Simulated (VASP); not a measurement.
Sb, 1 atom in the cell. The typed cell holds 1 atom: a = 3.459 Å, b = 3.554 Å, c = 3.342 Å, α = 58.62°, β = 55.56°, γ = 54.87°. 

```yaml
Program: VASP 6.6.1
Task: single point
Functional: r2SCANh
Potentials_or_basis: VASP PAW PBE potentials, release 64 (Sb)
Cutoff: 520 eV
k_mesh: 5 × 5 × 5
Occupations: fermi-dirac, width 0.05 eV
Spin: no spin polarisation
Dipole_correction: no
Grid_for_exact_exchange_PRECFOCK: Normal
Further_INCAR_settings: ALGO = Normal; EDIFF = 1e-06; NBANDS = 8
Share_of_exact_exchange: 0.1
```

Potentials or basis: VASP PAW PBE potentials, release 64 (Sb).

The run is started by

```console
$ cat potpaw_PBE.64/Sb/POTCAR > POTCAR
$ cp INCAR.step1 INCAR
$ mpirun -np 1 vasp_std > vasp.out
$ cp INCAR.step2 INCAR
$ mpirun -np 1 vasp_std > vasp.out
```

Hardware: 1 thread of Intel(R) Xeon(R) Platinum 8259CL CPU @ 2.50GHz (Skylake/Cascade Lake), with other jobs on the host.

Problem. How long does it take, and how much memory?

Solution. It took 15 min on 1 thread of Intel(R) Xeon(R) Platinum 8259CL CPU @ 2.50GHz (Skylake/Cascade Lake), with other jobs on the host, peak memory 0.18 GiB. Counts: k points 63.
